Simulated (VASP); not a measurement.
Cs2KYBr6:

```
CELL_PARAMETERS angstrom
0.00000 5.73050 5.73050
5.73050 0.00000 5.73050
5.73050 5.73050 0.00000
ATOMIC_POSITIONS crystal
K 0.50000 0.50000 0.50000
Br 0.75540 0.24460 0.24460
Br 0.24460 0.75540 0.24460
Br 0.24460 0.75540 0.75540
Br 0.75540 0.24460 0.75540
Br 0.24460 0.24460 0.75540
Br 0.75540 0.75540 0.24460
Y 0.00000 0.00000 0.00000
Cs 0.25000 0.25000 0.25000
Cs 0.75000 0.75000 0.75000
```

| Item | Value |
| --- | --- |
| Program | VASP 6.6.1 |
| Task | relaxation of cell and atoms |
| Functional | r2SCAN |
| Potentials or basis | VASP PAW PBE potentials, release 64 (K_sv, Br, Y_sv, Cs_sv) |
| Cutoff | 600 eV |
| k mesh | 4 × 4 × 4 |
| Occupations | fermi-dirac, width 0.1 eV |
| Spin | no spin polarisation |

At the start: pressure 1.0 GPa; volume 37.64 Å³/atom.

Question: How do energy, volume and symmetry change on relaxing?

Answer: Over 6 steps the energy falls by 26.8 meV/atom and the volume is 40.74 Å³/atom (+8.2 %); space group Fm-3m (No. 225, to 0.1 Å) before and after.

The path:
| step | energy change (eV) | largest force (eV/Å) | pressure (GPa) | volume (Å³) |
| --- | --- | --- | --- | --- |
| 1 | 0.0000 | 0.6748 | 0.95 | 376.36 |
| 2 | -0.1604 | 0.4468 | 0.40 | 388.66 |
| 3 | -0.2615 | 0.1356 | -0.25 | 410.20 |
| 4 | -0.2618 | 0.1227 | -0.28 | 411.26 |
| 5 | -0.2680 | 0.0276 | 0.08 | 406.47 |
| 6 | -0.2684 | 0.0027 | 0.00 | 407.39 |

Final structure:
```
K Br Y Cs
1.0
     0.00000    5.88384    5.88384
     5.88384    0.00000    5.88384
     5.88384    5.88384    0.00000
K Br Y Cs
1 6 1 2
Direct
  0.50000 0.50000 0.50000
  0.76396 0.23604 0.23604
  0.23604 0.76396 0.23604
  0.23604 0.76396 0.76396
  0.76396 0.23604 0.76396
  0.23604 0.23604 0.76396
  0.76396 0.76396 0.23604
  0.00000 0.00000 0.00000
  0.25000 0.25000 0.25000
  0.75000 0.75000 0.75000
```

Caveat: the PAW data sets were made with another functional, which shifts forces and pressure a little.

Cost: the r2SCAN cell relaxation behind this (10 atoms in its input) took 31 min (wall time) on 2 MPI ranks of Intel Xeon 6975P-C (Granite Rapids). The command was `mpirun -np 2 vasp_std > vasp.out`. The host was shared with other jobs, which can slow a run.
